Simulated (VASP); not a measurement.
# Cu (Cmcm) in VASP: a series of runs, part 2 of 3

VASP 6.6.1. The steps go on from the part before.

## Step 3: Single point, PBE (normal strain along x +0.0550, normal strain along y +0.1100)

Contents of INCAR:

```
SYSTEM = Cu
ALGO = Fast
EDIFF = 1E-6
ENCUT = 520
GGA = PE
ISIF = 2
ISMEAR = 0
LASPH = .TRUE.
LCHARG = .FALSE.
LREAL = .FALSE.
LWAVE = .FALSE.
NBANDS = 18
NELM = 60
PREC = Accurate
SIGMA = 0.15
```

Contents of KPOINTS:

```
k-points
0
G
  18 18 18
  0 0 0
```

Contents of POSCAR:

```
Cu
1.0
    1.3067665657     -4.4742834924      0.0000000000
    1.3067665657      4.4742834924      0.0000000000
    0.0000000000      0.0000000000      2.5142119659
Cu
2
Direct
    0.1340351705      0.8659648295      0.2500000000
    0.8659648295      0.1340351705      0.7500000000
```

Potentials or basis: VASP PAW PBE potentials, release 64 (Cu).

Command:

```console
> cat potpaw_PBE.64/Cu/POTCAR > POTCAR
> mpirun -np 1 vasp_std > vasp.out
```

OUTCAR:

```text
SYSTEM = Cu
   EDIFF = 1E-6
   ENCUT = 520
   GGA = PE
   ISIF = 2
   ISMEAR = 0
   LASPH = .TRUE.
   LREAL = .FALSE.
   NELM = 60
   PREC = Accurate

 ion  position               nearest neighbor table
   1  0.134  0.866  0.250-   2 2.71   2 2.71   2 2.76   2 2.76   2 2.76   2 2.76
   2  0.866  0.134  0.750-   1 2.71   1 2.71   1 2.76   1 2.76   1 2.76   1 2.76

  LATTYP: Found a base centered orthorhombic cell.
 ALAT       =     2.6135331314
 B/A-ratio  =     3.4239347791
 C/A-ratio  =     0.9619973574

  Lattice vectors:

 A1 = (   1.3067665657,  -4.4742834924,   0.0000000000)
 A2 = (   1.3067665657,   4.4742834924,   0.0000000000)
 A3 = (   0.0000000000,   0.0000000000,   2.5142119659)

Analysis of symmetry for initial positions (statically):
=====================================================================
 Subroutine PRICEL returns:
 Original cell was already a primitive cell.

 Routine SETGRP: Setting up the symmetry group for a
 base centered orthorhombic supercell.

 Subroutine GETGRP returns: Found  8 space group operations
 (whereof  4 operations were pure point group operations)
 out of a pool of  8 trial point group operations.

The static configuration has the point symmetry C_2h.
 The point group associated with its full space group is D_2h.

Analysis of symmetry for dynamics (positions and initial velocities):
=====================================================================
 Subroutine PRICEL returns:
 Original cell was already a primitive cell.

 Routine SETGRP: Setting up the symmetry group for a
 base centered orthorhombic supercell.

 Subroutine GETGRP returns: Found  8 space group operations
 (whereof  4 operations were pure point group operations)
 out of a pool of  8 trial point group operations.

The dynamic configuration has the point symmetry C_2h.
 The point group associated with its full space group is D_2h.

 Subroutine INISYM returns: Found  8 space group operations
 (whereof  4 operations are pure point group operations),
 and found     1 'primitive' translations

----------------------------------------------------------------------------------------

                                     Primitive cell

  volume of cell :      29.4004

  direct lattice vectors                    reciprocal lattice vectors
     1.306766566 -4.474283492  0.000000000     0.382623808 -0.111749736  0.000000000
     1.306766566  4.474283492  0.000000000     0.382623808  0.111749736  0.000000000
     0.000000000  0.000000000  2.514211966     0.000000000  0.000000000  0.397738939

  length of vectors
     4.661207100  4.661207100  2.514211966     0.398608809  0.398608809  0.397738939

  position of ions in fractional coordinates (direct lattice)
     0.134035170  0.865964830  0.250000000
     0.865964830  0.134035170  0.750000000

  ion indices of the primitive-cell ions
   primitive index   ion index
                 1           1
                 2           2

----------------------------------------------------------------------------------------

 KPOINTS: k-points

Automatic generation of k-mesh.
 Grid dimensions read from file:
 generate k-points for:   18   18   18

 Generating k-lattice:

  Cartesian coordinates                     Fractional coordinates (reciprocal lattice)
     0.021256878 -0.006208319  0.000000000     0.055555556 -0.000000000  0.000000000
     0.021256878  0.006208319  0.000000000    -0.000000000  0.055555556  0.000000000
     0.000000000  0.000000000  0.022096608     0.000000000  0.000000000  0.055555556

  Length of vectors
     0.022144934  0.022144934  0.022096608

  Shift w.r.t. Gamma in fractional coordinates (k-lattice)
     0.000000000  0.000000000  0.000000000

 Subroutine IBZKPT returns following result:
 ===========================================

 Found    910 irreducible k-points:

 Following reciprocal coordinates:
            Coordinates               Weight
  0.000000  0.000000  0.000000      1.000000
  0.055556  0.000000  0.000000      4.000000
  0.111111  0.000000  0.000000      4.000000
  0.166667 -0.000000  0.000000      4.000000
  0.222222  0.000000  0.000000      4.000000
  0.277778  0.000000  0.000000      4.000000
[... 16 lines left out ...]
 -0.277778  0.055556  0.000000      4.000000
 -0.222222  0.055556  0.000000      4.000000
 [... further k-points ...]
   k-points           NKPTS =    910   k-points in BZ     NKDIM =    910   number of bands    NBANDS=     18
   number of dos      NEDOS =    301   number of ions     NIONS =      2
   total plane-waves  NPLWV =  25920
   dimension x,y,z NGX =    36 NGY =   36 NGZ =   20
   dimension x,y,z NGXF=    72 NGYF=   72 NGZF=   40
   ions per type =               2
   NGX,Y,Z   is equivalent  to a cutoff of  12.84, 12.84, 13.22 a.u.
   NGXF,Y,Z  is equivalent  to a cutoff of  25.68, 25.68, 26.45 a.u.
 SYSTEM =  Cu
   PREC   = accura    normal or accurate (medium, high low for compatibility)
   ISTART =      0    job   : 0-new  1-cont  2-samecut
   ICHARG =      2    charge: 1-file 2-atom 10-const
   ISPIN  =      1    spin polarized calculation?
   LNONCOLLINEAR =      F non collinear calculations
   LSORBIT =      F    spin-orbit coupling
   LASPH  =      T    aspherical Exc in radial PAW
   ENCUT  =  520.0 eV  38.22 Ry    6.18 a.u.   8.67  8.67  4.67*2*pi/ulx,y,z
   NELM   =     60;   NELMIN=  2; NELMDL= -5     # of ELM steps
   EDIFF  = 0.1E-05   stopping-criterion for ELM
   LREAL  =      F    real-space projection
   EDIFFG = 0.1E-04   stopping-criterion for IOM
   NSW    =      0    number of steps for IOM
   IBRION =     -1    ionic relax: 0-MD 1-quasi-New 2-CG
   NFREE  =      0    steps in history (QN), initial steepest desc. (CG)
   ISIF   =      2    stress and relaxation
   ISYM   =      2    0-nonsym 1-usesym 2-fastsym
   POTIM  = 0.5000    time-step for ionic-motion
   TEBEG  =    0.0;   TEEND  =   0.0 temperature during run
   PSTRESS=    0.0 pullay stress
   NELECT =      22.0000    total number of electrons
   NUPDOWN=      -1.0000    fix difference up-down
   EMIN   =  10.00;   EMAX   =-10.00  energy-range for DOS
   EFERMI =   0.00;   METHOD = LEGACY
   ISMEAR =     0;   SIGMA  =   0.15  broadening in eV -4-tet -1-fermi 0-gaus
   EFERMI_NEDOS =   21; number of points for ismear=-14 and -15
   IALGO  =     68    algorithm
   IMIX   =      4    mixing-type and parameters
     AMIX     =   0.40;   BMIX     =  1.00
     AMIX_MAG =   1.60;   BMIX_MAG =  1.00
  volume/ion in A,a.u.               =      14.70        99.20
  Fermi-wavevector in a.u.,A,eV,Ry     =   1.486271  2.808644 30.055279  2.209001
  Thomas-Fermi vector in A             =   2.599578
   LORBIT       =      0    0 simple, 1 ext, 2 COOP (PROOUT), +10 PAW based schemes
   GGA     = PE    functional components
   LHFCALC =     F    Hartree Fock is set to
   AEXX    =    0.0000 exact exchange contribution
   IVDW    =     0    specifies the selected vdW correction
   LEPSILON=     F    determine dielectric tensor
   LRPA    =     F    only Hartree local field effects (RPA)
 non-spin polarized calculation
 RMM-DIIS sequential band-by-band and
 Gauss-broadening in eV      SIGMA  =   0.15
  energy-cutoff  :      520.00
  volume of cell :       29.40
 maximum number of plane-waves:       809
   NGX = 17   NGY = 17   NGZ =  9

 number of electron      21.9999995 magnetization

 Free energy of the ion-electron system (eV)
  ---------------------------------------------------
  ext. energy  EPLUGINS =         0.00000000
  ---------------------------------------------------
  free energy    TOTEN  =        -6.94304427 eV

  energy without entropy =       -6.93591641  energy(sigma->0) =       -6.93948034

 E-fermi :   5.1395     XC(G=0): -11.4661

 val. band max:        5.1394499320   @ k =   0.2222   0.0000   0.4444
 cond. band min:       5.1408935339   @ k =   0.5000   0.2778   0.2778
 fundamental gap:      0.0014436020
 Fermi energy:         5.1394632600

 k-point     1 :       0.0000    0.0000    0.0000
  band No.  band energies     occupation
      1      -2.6743      2.00000
      2       1.0648      2.00000
      3       1.7531      2.00000
      4       2.0466      2.00000
      5       2.6125      2.00000
      6       2.9520      2.00000
[... 10 lines left out ...]
     17      23.6983      0.00000
     18      24.2445      0.00000
[... 466 lines left out ...]
      2       1.2371      2.00000
      3       1.9437      2.00000
      4       2.2194      2.00000
      5       2.5893      2.00000
      6       2.6826      2.00000
[... 10 lines left out ...]
     17      25.1265      0.00000
     18      25.3961      0.00000

 [... further k-points ...]

------------------------ aborting loop because EDIFF is reached ----------------------------------------

  FORCE on cell =-STRESS in cart. coord.  units (eV):
  Direction    XX          YY          ZZ          XY          YZ          ZX
  --------------------------------------------------------------------------------------
  -------------------------------------------------------------------------------------
  Total       -2.1798461     -2.8522789     -1.2024047      0.0000000      0.0000000      0.0000000
  in kB     -118.7908583   -155.4351263    -65.5251238      0.0000000      0.0000000      0.0000000
  external PRESSURE =    -113.2503694 kB  Pullay stress =       0.0000000 kB

 VOLUME and BASIS-vectors are now :
 -----------------------------------------------------------------------------
  energy-cutoff  :      520.00
  volume of cell :       29.40
      direct lattice vectors                 reciprocal lattice vectors
     1.306766566 -4.474283492  0.000000000     0.382623808 -0.111749736  0.000000000
     1.306766566  4.474283492  0.000000000     0.382623808  0.111749736  0.000000000
     0.000000000  0.000000000  2.514211966     0.000000000  0.000000000  0.397738939

 POSITION                                       TOTAL-FORCE (eV/Angst)
 -----------------------------------------------------------------------------------
      1.30677      3.27486      0.62855         0.000000     -0.100601     -0.000000
      1.30677     -3.27486      1.88566         0.000000      0.100601      0.000000
 -----------------------------------------------------------------------------------
    total drift:                                0.000000     -0.000000     -0.000000

  FREE ENERGIE OF THE ION-ELECTRON SYSTEM (eV)
  ---------------------------------------------------
  free  energy   TOTEN  =        -6.9430442656 eV

  energy  without entropy=       -6.9359164132  energy(sigma->0) =       -6.93948034
```

OSZICAR:

```text
N       E                     dE             d eps       ncg     rms          rms(c)
DAV:   1     0.126299939038E+03    0.12630E+03   -0.10461E+04 34256   0.203E+03
DAV:   2    -0.249099662521E+01   -0.12879E+03   -0.12197E+03 32802   0.278E+02
DAV:   3    -0.839086874488E+01   -0.58999E+01   -0.56435E+01 37760   0.838E+01
DAV:   4    -0.845804775797E+01   -0.67179E-01   -0.67126E-01 39054   0.951E+00
DAV:   5    -0.845899709659E+01   -0.94934E-03   -0.94931E-03 40532   0.953E-01    0.101E+01
RMM:   6    -0.785270636658E+01    0.60629E+00   -0.11823E+01 37821   0.601E+01    0.717E+00
RMM:   7    -0.694696088617E+01    0.90575E+00   -0.25027E+00 37304   0.296E+01    0.942E-01
RMM:   8    -0.694270449609E+01    0.42564E-02   -0.37965E-02 39019   0.267E+00    0.898E-02
RMM:   9    -0.694301315394E+01   -0.30866E-03   -0.80339E-03 40406   0.105E+00    0.487E-02
RMM:  10    -0.694304809850E+01   -0.34945E-04   -0.11829E-03 40808   0.516E-01    0.601E-02
RMM:  11    -0.694303993665E+01    0.81618E-05   -0.46286E-04 41081   0.268E-01    0.354E-02
RMM:  12    -0.694304060972E+01   -0.67307E-06   -0.15539E-04 43428   0.181E-01    0.814E-03
RMM:  13    -0.694304499730E+01   -0.43876E-05   -0.55124E-05 45066   0.641E-02    0.135E-02
RMM:  14    -0.694304426556E+01    0.73174E-06   -0.60580E-06 29042   0.247E-02
   1 F= -.69430443E+01 E0= -.69394803E+01  d E =-.712785E-02
```

Run time: 4.1 min. Hardware: 1 thread of Intel Xeon 6975P-C (Granite Rapids), shared host; peak memory 0.48 GiB.

What came out:

```yaml
Free_energy: -6.9430 eV
Pressure: -11.3 GPa
Largest_force: 0.101 eV/Å
Band_gap_on_the_k_mesh: zero (bands 11 and 12 overlap by 5.48 eV)
```

Forces in eV/Å, atoms in the order of the input:
```
Cu   0.000 -0.101  0.000
Cu   0.000  0.101  0.000
```

Levels at points of the mesh, in eV from the Fermi level:
```csv
k point,band 8,band 9,band 10,band 11,band 12,band 13,band 14,band 15
"(0.00, 0.00, 0.00)",-1.72,-1.52,-1.44,-1.34,-0.26,2.83,15.50,15.74
"(0.50, 0.00, 0.00)",-2.03,-1.72,-1.46,-0.43,0.81,2.00,5.16,10.08
"(0.50, 0.50, 0.00)",-1.81,-1.76,-1.56,-1.41,-1.40,10.17,11.65,13.70
"(0.00, 0.00, 0.50)",-2.27,-1.58,-1.58,0.34,0.34,6.99,6.99,7.89
"(0.50, 0.00, 0.50)",-1.61,-1.08,-1.08,3.85,3.85,6.86,6.86,8.68
"(0.50, 0.50, 0.50)",-1.70,-1.34,-1.34,-0.11,-0.11,3.32,3.32,14.62
```

Caveat: the cell differs from its parent crystal (normal strain along x +0.0550, normal strain along y +0.1100); the stress differs along the axes, from -16 to -7 GPa.

(Continued in part 3 of 3.)
